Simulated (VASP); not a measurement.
# CdCoC6N6 (Fm-3m) in VASP: single point with PBE

Aim: the single point of CdCoC6N6 with PBE.

All numbers are computed with VASP 6.6.1; they aren't measurements. Logs are shortened: lines on timing, memory, paths and dates and some standing lists are left out, and cuts for length are marked.

## 1. The cell of the first run

The structure is cubic, space group Fm-3m (No. 225). The conventional cell has a = 10.737 Å, b = 10.737 Å, c = 10.737 Å, α = 90.00°, β = 90.00°, γ = 90.00°. Cd (site symmetry m-3m) has 6 C at 2.33 Å within 3.1 Å. Within 2.5 Å of Co (site symmetry m-3m) lie 6 N at 1.88 Å. Within 1.6 Å of C (site symmetry 4mm) lie 1 N at 1.16 Å. N (site symmetry 4mm) has 1 C at 1.16 Å within 1.6 Å.

## 2. Single point, PBE, collinear spin, ferromagnetic start

INCAR reads:

```
SYSTEM = CdCoC6N6
ALGO = Normal
EDIFF = 1E-6
ENCUT = 520
GGA = PE
ISIF = 2
ISMEAR = 0
ISPIN = 2
LASPH = .True.
LCHARG = .True.
LELF = .True.
LMAXMIX = 4
LORBIT = 11
LREAL = .False.
LVHAR = .True.
LWAVE = .False.
MAGMOM = 0 3 0 0 0 0 0 0 0 0 0 0 0 0
NBANDS = 54
NELM = 150
PREC = Accurate
SIGMA = 0.1
```

KPOINTS reads:

```
k-points
0
Gamma
  4 4 4
  0 0 0
```

POSCAR reads:

```
CdCoC6N6
1.0
    0.0000000000      5.3684541505      5.3684541505
    5.3684541505      0.0000000000      5.3684541505
    5.3684541505      5.3684541505      0.0000000000
Cd Co C N
1 1 6 6
Direct
    0.0000000000      0.0000000000      0.0000000000
    0.5000000000      0.5000000000      0.5000000000
    0.7832113161      0.2167886839      0.2167886839
    0.2167886839      0.7832113161      0.2167886839
    0.2167886839      0.2167886839      0.7832113161
    0.2167886839      0.7832113161      0.7832113161
    0.7832113161      0.2167886839      0.7832113161
    0.7832113161      0.7832113161      0.2167886839
    0.6748847544      0.3251152456      0.3251152456
    0.3251152456      0.6748847544      0.3251152456
    0.3251152456      0.3251152456      0.6748847544
    0.3251152456      0.6748847544      0.6748847544
    0.6748847544      0.3251152456      0.6748847544
    0.6748847544      0.6748847544      0.3251152456
```

Potentials or basis: VASP PAW PBE potentials, release 64 (Cd, Co, C, N).

Started as:

```
> cat potpaw_PBE.64/Cd/POTCAR potpaw_PBE.64/Co/POTCAR potpaw_PBE.64/C/POTCAR potpaw_PBE.64/N/POTCAR > POTCAR
> mpirun -np 1 vasp_std > vasp.out
```

OUTCAR:

```text
SYSTEM = CdCoC6N6
   EDIFF = 1E-6
   ENCUT = 520
   GGA = PE
   ISIF = 2
   ISMEAR = 0
   ISPIN = 2
   LASPH = .True.
   LORBIT = 11
   LREAL = .False.
   NELM = 150
   PREC = Accurate

 ion  position               nearest neighbor table
   1  0.000  0.000  0.000-   3 2.33   4 2.33   5 2.33   6 2.33   7 2.33   8 2.33
   2  0.500  0.500  0.500-   9 1.88  10 1.88  11 1.88  12 1.88  13 1.88  14 1.88
   3  0.783  0.217  0.217-   9 1.16   1 2.33
   4  0.217  0.783  0.217-  10 1.16   1 2.33
   5  0.217  0.217  0.783-  11 1.16   1 2.33
   6  0.217  0.783  0.783-  12 1.16   1 2.33
   7  0.783  0.217  0.783-  13 1.16   1 2.33
   8  0.783  0.783  0.217-  14 1.16   1 2.33
   9  0.675  0.325  0.325-   3 1.16   2 1.88
  10  0.325  0.675  0.325-   4 1.16   2 1.88
  11  0.325  0.325  0.675-   5 1.16   2 1.88
  12  0.325  0.675  0.675-   6 1.16   2 1.88
  13  0.675  0.325  0.675-   7 1.16   2 1.88
  14  0.675  0.675  0.325-   8 1.16   2 1.88

  LATTYP: Found a face centered cubic cell.
 ALAT       =    10.7369083010

  Lattice vectors:

 A1 = (   0.0000000000,   5.3684541505,   5.3684541505)
 A2 = (   5.3684541505,   0.0000000000,   5.3684541505)
 A3 = (   5.3684541505,   5.3684541505,   0.0000000000)

Analysis of symmetry for initial positions (statically):
=====================================================================
 Subroutine PRICEL returns:
 Original cell was already a primitive cell.

 Routine SETGRP: Setting up the symmetry group for a
 face centered cubic supercell.

 Subroutine GETGRP returns: Found 48 space group operations
 (whereof 48 operations were pure point group operations)
 out of a pool of 48 trial point group operations.

The static configuration has the point symmetry O_h .

Analysis of symmetry for dynamics (positions and initial velocities):
=====================================================================
 Subroutine PRICEL returns:
 Original cell was already a primitive cell.

 Routine SETGRP: Setting up the symmetry group for a
 face centered cubic supercell.

 Subroutine GETGRP returns: Found 48 space group operations
 (whereof 48 operations were pure point group operations)
 out of a pool of 48 trial point group operations.

The dynamic configuration has the point symmetry O_h .

Analysis of structural, dynamic, and magnetic symmetry:
=====================================================================
 Subroutine PRICEL returns:
 Original cell was already a primitive cell.

 Routine SETGRP: Setting up the symmetry group for a
 face centered cubic supercell.

 Subroutine GETGRP returns: Found 48 space group operations
 (whereof 48 operations were pure point group operations)
 out of a pool of 48 trial point group operations.

The overall configuration has the point symmetry O_h .

 Subroutine INISYM returns: Found 48 space group operations
 (whereof 48 operations are pure point group operations),
 and found     1 'primitive' translations

----------------------------------------------------------------------------------------

                                     Primitive cell

  volume of cell :     309.4409

  direct lattice vectors                    reciprocal lattice vectors
     0.000000000  5.368454150  5.368454150    -0.093136681  0.093136681  0.093136681
     5.368454150  0.000000000  5.368454150     0.093136681 -0.093136681  0.093136681
     5.368454150  5.368454150  0.000000000     0.093136681  0.093136681 -0.093136681

  length of vectors
     7.592140669  7.592140669  7.592140669     0.161317463  0.161317463  0.161317463

  position of ions in fractional coordinates (direct lattice)
     0.000000000  0.000000000  0.000000000
     0.500000000  0.500000000  0.500000000
[... 80 lines left out ...]
   LSORBIT =      F    spin-orbit coupling
   LASPH  =      T    aspherical Exc in radial PAW
   ENCUT  =  520.0 eV  38.22 Ry    6.18 a.u.  14.12 14.12 14.12*2*pi/ulx,y,z
   NELM   =    150;   NELMIN=  2; NELMDL= -5     # of ELM steps
   EDIFF  = 0.1E-05   stopping-criterion for ELM
   LREAL  =      F    real-space projection
   EDIFFG = 0.1E-04   stopping-criterion for IOM
   NSW    =      0    number of steps for IOM
   IBRION =     -1    ionic relax: 0-MD 1-quasi-New 2-CG
   NFREE  =      0    steps in history (QN), initial steepest desc. (CG)
   ISIF   =      2    stress and relaxation
   ISYM   =      2    0-nonsym 1-usesym 2-fastsym
   POTIM  = 0.5000    time-step for ionic-motion
   TEBEG  =    0.0;   TEEND  =   0.0 temperature during run
   PSTRESS=    0.0 pullay stress
   NELECT =      75.0000    total number of electrons
   NUPDOWN=      -1.0000    fix difference up-down
   EMIN   =  10.00;   EMAX   =-10.00  energy-range for DOS
   EFERMI =   0.00;   METHOD = LEGACY
   ISMEAR =     0;   SIGMA  =   0.10  broadening in eV -4-tet -1-fermi 0-gaus
   EFERMI_NEDOS =   21; number of points for ismear=-14 and -15
   IALGO  =     38    algorithm
   IMIX   =      4    mixing-type and parameters
     AMIX     =   0.40;   BMIX     =  1.00
     AMIX_MAG =   1.60;   BMIX_MAG =  1.00
  volume/ion in A,a.u.               =      22.10       149.16
  Fermi-wavevector in a.u.,A,eV,Ry     =   1.020711  1.928864 14.175235  1.041850
  Thomas-Fermi vector in A             =   2.154295
   LORBIT       =     11    0 simple, 1 ext, 2 COOP (PROOUT), +10 PAW based schemes
   GGA     = PE    functional components
   LHFCALC =     F    Hartree Fock is set to
   AEXX    =    0.0000 exact exchange contribution
   IVDW    =     0    specifies the selected vdW correction
   LEPSILON=     F    determine dielectric tensor
   LRPA    =     F    only Hartree local field effects (RPA)
 spin polarized calculation
 Gauss-broadening in eV      SIGMA  =   0.10
  energy-cutoff  :      520.00
  volume of cell :      309.44
 maximum number of plane-waves:      8372
   NGX = 29   NGY = 29   NGZ = 29

 number of electron      75.0000006 magnetization       0.5358125

 number of electron      75.0000007 magnetization      -0.0111102

 Free energy of the ion-electron system (eV)
  ---------------------------------------------------
  ext. energy  EPLUGINS =         0.00000000
  ---------------------------------------------------
  free energy    TOTEN  =      -103.59520054 eV

  energy without entropy =     -103.53933946  energy(sigma->0) =     -103.56727000

 E-fermi :  -3.3057     XC(G=0):  -6.5845

 val. band max:       -3.3306240372   @ k =   0.2500   0.2500   0.0000
 cond. band min:      -3.2274078643   @ k =   0.5000   0.0000   0.0000
 fundamental gap:      0.1032161730
 Fermi energy:        -3.3057231168

 spin component 1

 k-point     1 :       0.0000    0.0000    0.0000
  band No.  band energies     occupation
      1     -19.8584      1.00000
      2     -19.5015      1.00000
      3     -19.5015      1.00000
      4     -19.5015      1.00000
      5     -19.4097      1.00000
      6     -19.4097      1.00000
[... 405 lines left out ...]
     48       3.2007      0.00000
     49       3.2007      0.00000
 Fermi energy:        -3.3057231168

 spin component 2

 k-point     1 :       0.0000    0.0000    0.0000
  band No.  band energies     occupation
      1     -19.8586      1.00000
      2     -19.5017      1.00000
      3     -19.5017      1.00000
      4     -19.5017      1.00000
      5     -19.4099      1.00000
      6     -19.4099      1.00000
[... 405 lines left out ...]
     48       3.2002      0.00000
     49       3.2002      0.00000
 [bands above 49 left out]

------------------------ aborting loop because EDIFF is reached ----------------------------------------

  FORCE on cell =-STRESS in cart. coord.  units (eV):
  Direction    XX          YY          ZZ          XY          YZ          ZX
  --------------------------------------------------------------------------------------
  -------------------------------------------------------------------------------------
  Total        1.3097262      1.3097262      1.3097262      0.0000000      0.0000000      0.0000000
  in kB        6.7813062      6.7813062      6.7813062      0.0000000      0.0000000      0.0000000
  external PRESSURE =       6.7813062 kB  Pullay stress =       0.0000000 kB

 VOLUME and BASIS-vectors are now :
 -----------------------------------------------------------------------------
  energy-cutoff  :      520.00
  volume of cell :      309.44
      direct lattice vectors                 reciprocal lattice vectors
     0.000000000  5.368454150  5.368454150    -0.093136681  0.093136681  0.093136681
     5.368454150  0.000000000  5.368454150     0.093136681 -0.093136681  0.093136681
     5.368454150  5.368454150  0.000000000     0.093136681  0.093136681 -0.093136681

 POSITION                                       TOTAL-FORCE (eV/Angst)
 -----------------------------------------------------------------------------------
      0.00000      0.00000      0.00000         0.000000      0.000000      0.000000
      5.36845      5.36845      5.36845         0.000000     -0.000000      0.000000
      2.32764      5.36845      5.36845        -0.424259      0.000000      0.000000
      5.36845      2.32764      5.36845         0.000000     -0.424259      0.000000
      5.36845      5.36845      2.32764         0.000000      0.000000     -0.424259
      8.40927      5.36845      5.36845         0.424259      0.000000      0.000000
      5.36845      8.40927      5.36845         0.000000      0.424259      0.000000
      5.36845      5.36845      8.40927         0.000000      0.000000      0.424259
      3.49073      5.36845      5.36845         0.501492      0.000000      0.000000
      5.36845      3.49073      5.36845         0.000000      0.501492      0.000000
      5.36845      5.36845      3.49073         0.000000      0.000000      0.501492
      7.24618      5.36845      5.36845        -0.501492      0.000000      0.000000
      5.36845      7.24618      5.36845         0.000000     -0.501492      0.000000
      5.36845      5.36845      7.24618         0.000000      0.000000     -0.501492
 -----------------------------------------------------------------------------------
    total drift:                               -0.000000     -0.000000      0.000000

  FREE ENERGIE OF THE ION-ELECTRON SYSTEM (eV)
  ---------------------------------------------------
  free  energy   TOTEN  =      -103.5952005370 eV

  energy  without entropy=     -103.5393394562  energy(sigma->0) =     -103.56727000

 total charge

# of ion       s       p       d       tot
------------------------------------------
    1        0.365   0.393   9.497  10.255
    2        0.472   0.839   7.278   8.589
    3        0.963   1.588   0.000   2.551
    4        0.963   1.588   0.000   2.551
    5        0.963   1.588   0.000   2.551
    6        0.963   1.588   0.000   2.551
    7        0.963   1.588   0.000   2.551
    8        0.963   1.588   0.000   2.551
    9        1.303   2.598   0.000   3.901
   10        1.303   2.598   0.000   3.901
   11        1.303   2.598   0.000   3.901
   12        1.303   2.598   0.000   3.901
   13        1.303   2.598   0.000   3.901
   14        1.303   2.598   0.000   3.901
--------------------------------------------------
tot         14.437  26.345  16.775  57.557

 magnetization (x)

# of ion       s       p       d       tot
------------------------------------------
    1       -0.000   0.000   0.000   0.000
    2       -0.000  -0.000  -0.009  -0.009
    3        0.000   0.000   0.000   0.000
    4        0.000   0.000   0.000   0.000
    5        0.000   0.000   0.000   0.000
    6        0.000   0.000   0.000   0.000
    7        0.000   0.000   0.000   0.000
    8        0.000   0.000   0.000   0.000
    9        0.000   0.000   0.000   0.000
   10        0.000   0.000   0.000   0.000
   11        0.000   0.000   0.000   0.000
   12        0.000   0.000   0.000   0.000
   13        0.000   0.000   0.000   0.000
   14        0.000   0.000   0.000   0.000
--------------------------------------------------
tot          0.000   0.000  -0.008  -0.008
```

Run time: 14 min. Hardware: 1 thread of Intel Xeon Platinum 8375C at 2.90GHz (Ice Lake), shared host; peak memory 0.68 GiB.

Results:

* Free energy: -103.5952 eV
* Pressure: 0.7 GPa
* Largest force: 0.501 eV/Å
* Net moment: -0.01 μB per cell
* Valence electrons inside the program's atomic spheres: Cd 10.26; Co 8.59; C 2.55; N 3.90

Forces in eV/Å, atoms in the order of the input:
```
Cd   0.000  0.000  0.000
Co   0.000  0.000  0.000
C   -0.424  0.000  0.000
C    0.000 -0.424  0.000
C    0.000  0.000 -0.424
C    0.424  0.000  0.000
C    0.000  0.424  0.000
C    0.000  0.000  0.424
N    0.501  0.000  0.000
N    0.000  0.501  0.000
N    0.000  0.000  0.501
N   -0.501  0.000  0.000
N    0.000 -0.501  0.000
N    0.000  0.000 -0.501
```

Caveat: the moments typed at the start vanished in this run. With open d or f shells a metallic result of PBE can be an artefact of self-interaction; +U or a hybrid may open a gap.
